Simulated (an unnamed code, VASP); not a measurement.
# KBr: VASP beside the unnamed code

```
CELL_PARAMETERS angstrom
-0.16622 3.25557 3.25557
3.25557 -0.16622 3.25557
3.25557 3.25557 -0.16622
ATOMIC_POSITIONS crystal
K 0.00000 0.00000 0.00000
Br 0.50000 0.50000 0.50000
```

Change from the starting cell: epitaxial_111 strain +3.6%.

Alike in both runs: task single point; functional PBE; k mesh 6 × 6 × 6; occupations fermi-dirac, width 0.02 eV; no spin polarisation.

|  | VASP | unnamed code |
| --- | --- | --- |
| version | VASP 6.6.1 | unnamed code |
| potentials or method | VASP PAW PBE potentials, release 64 (K_sv, Br) | plane waves, PAW |
| plane-wave cutoff (eV) | 520 | 420 |
| valence electrons in the cell | 16 | 16 |

The unnamed code gave:

```
gap on the k mesh at the Fermi level (eV)                     : 4.23
pressure (GPa)                                                : 0.2
traceless stress, the component that is largest in VASP (GPa) : 0.22
```

Question: Estimate VASP's values.

Answer: gap on the k mesh at the Fermi level (eV): 4.22; pressure (GPa): 0.2; traceless stress, the component that is largest in VASP (GPa): 0.22.

Cost of the runs:

- unnamed code: 1.5 s of wall time on 4 threads (processor not recorded), started by `dft run input.yaml --threads 4 --pin off --max-ram 3686MiB --backend cpu --events-out ev --progress --plain --runs-dir out`.

Each time is that of a single run on a host shared with other jobs, which can slow it. A run may also have computed things that aren't shown. The unnamed code was a development build. These times show the scale of the cost.
